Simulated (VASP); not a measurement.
Here is a VASP 6.6.1 calculation.

Contents of POSCAR:

```
Ti
1.0
    2.9028891458      0.0000000000      0.0000000000
   -1.4514445729      2.5139757446      0.0000000000
    0.0000000000      0.0000000000      4.5635758327
Ti
2
Direct
    0.6666666667      0.3333333333      0.7500000000
    0.3333333333      0.6666666667      0.2500000000
```

File INCAR.step1:

```
ALGO = Normal
EDIFF = 1E-5
ENCUT = 520
GGA = PE
ISIF = 2
ISMEAR = -1
LASPH = True
LCHARG = False
LREAL = False
LWAVE = True
NBANDS = 19
NELM = 60
PREC = Accurate
SIGMA = 0.05
```

Contents of INCAR.step2:

```
AEXX = 0.25
ALGO = Normal
EDIFF = 1E-6
ENCUT = 520
GGA = PS
ISIF = 2
ISMEAR = -1
ISTART = 1
LASPH = True
LCHARG = False
LHFCALC = True
LREAL = False
LWAVE = False
NBANDS = 19
NELM = 60
PREC = Accurate
PRECFOCK = Normal
SIGMA = 0.05
```

KPOINTS

```
k-points
0
Gamma
  5 5 3
```

Potentials or basis: VASP PAW PBE potentials, release 64 (Ti_sv).

Run with:

```console
$ cat potpaw_PBE.64/Ti_sv/POTCAR > POTCAR
$ cp INCAR.step1 INCAR
$ mpirun -np 1 vasp_std > vasp.out
$ cp INCAR.step2 INCAR
$ mpirun -np 1 vasp_std > vasp.out
```

Problem. Estimate the band gap on the k mesh.

Solution. Zero (bands 12 and 13 overlap by 1.83 eV).

Problem. Estimate the pressure.

Solution. -1.2 GPa.

Stress tensor (GPa, compression positive):
```
-0.24  0.00  0.00
 0.00 -0.24  0.00
 0.00  0.00 -3.15
```

Caveat: the k points lie up to 0.50 Å⁻¹ apart, too coarse for converged energies and pressures of a metal; the PAW data sets were made with another functional, which shifts forces and pressure a little.

The VASP run behind this (2 atoms in its input) needed 17 min on one MPI rank of AMD EPYC 7R13 (Zen 3). The host was shared with other jobs.
